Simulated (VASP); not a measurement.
A run of VASP 6.6.1 is set up as follows.

INCAR

```
SYSTEM = Co
PREC     = Accurate       ! precision mode
ENCUT    = 520            ! plane-wave cutoff, eV
EDIFF    = 1E-6           ! SCF threshold, eV
ISMEAR   = 0              ! smearing method
SIGMA    = 0.1            ! smearing width, eV
LREAL    = .FALSE.        ! projectors in reciprocal space
LASPH    = .TRUE.         ! aspherical terms in the spheres
NELM     = 150            ! most SCF steps
ALGO     = Normal         ! electronic algorithm
ISIF     = 2              ! what is computed and relaxed
LWAVE    = .FALSE.        ! write WAVECAR
LCHARG   = .TRUE.         ! write CHGCAR
ISPIN    = 2              ! spin polarisation
MAGMOM   = 1.85           ! initial moments
LORBIT   = 11             ! projections on sites
LMAXMIX  = 4              ! l up to which the mixer works
GGA      = PS             ! functional
LELF     = .TRUE.         ! ELF
LVHAR    = .TRUE.       
NBANDS   = 14             ! bands
```

Contents of KPOINTS:

```
Automatic mesh
0
G
  28 28 28
  0 0 0
```

POSCAR

```
Co
1.0
    0.0000000000      1.7331993984      1.7331993984
    1.7331993984      0.0000000000      1.7331993984
    1.7331993984      1.7331993984      0.0000000000
Co
1
Direct
    0.5000000000      0.5000000000      0.5000000000
```

Potentials or basis: VASP PAW PBE potentials, release 64 (Co).

Run with:

```console
$ cat potpaw_PBE.64/Co/POTCAR > POTCAR
$ mpirun -np 1 vasp_std > vasp.out
```

(1) What does it give for the net moment?

(2) What does it give for the pressure?

(3) What does it give for the site moments?

## Answers

(1) 1.60 μB per cell.

(2) -0.9 GPa.

(3) Co +1.60 μB.

Caveat: the PAW data sets were made with another functional, which shifts forces and pressure a little.

Time and hardware: the PBEsol single point behind this took 80 s on one MPI rank of Intel Xeon 6975P-C (Granite Rapids). The host was shared with other jobs.
